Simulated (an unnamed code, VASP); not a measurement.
Sr in VASP and in the unnamed code

```
CELL_PARAMETERS angstrom
4.66990 0.00000 0.00000
0.00000 4.66990 0.00000
0.28019 0.00000 4.66990
ATOMIC_POSITIONS crystal
Sr 0.00000 0.00000 0.00000
Sr 0.50000 0.50000 0.50000
```

Change from the starting cell: shear of c along a, cell held, atoms relaxed: +6.0 %.

Alike in both runs: task single point; functional PBEsol; k mesh 12 × 12 × 12; occupations gaussian, width 0.1 eV; no spin polarisation.

```csv
,VASP,unnamed code
version,VASP 6.6.1,unnamed code
potentials or method,"VASP PAW PBE potentials, release 64 (Sr_sv)","scalar-relativistic, plane waves, PAW"
plane-wave cutoff (eV),520,420
valence electrons in the cell,20,20
```

```tsv
	VASP	unnamed code	unnamed code less VASP
gap on the k mesh at the Fermi level (eV)	none	none	-
pressure (GPa)	0.1	0.0	-0.01
traceless stress, the component that is largest in VASP (GPa)	-0.92	-0.91	+0.003
```

VASP's potentials were made for PBE, not for PBEsol. A gap of «none» marks a metal or a gap that the smearing closes.

How long it took:

|  | VASP | unnamed code |
| --- | --- | --- |
| wall time | not given | 47 s |
| run on | 1 core | 1 thread |
| processor | virtual AMD Turin | Arm Neoverse V1 |
| launch command | `mpirun -np 1 vasp_std > vasp.out` | `dft run input.yaml --threads 1 --pin off --max-ram 2560MiB --backend cpu --events-out ev --progress --plain --runs-dir out` |

Each time is that of a single run on a shared host, so it is rough. A time includes anything else that the run computed. The unnamed code was a development build.
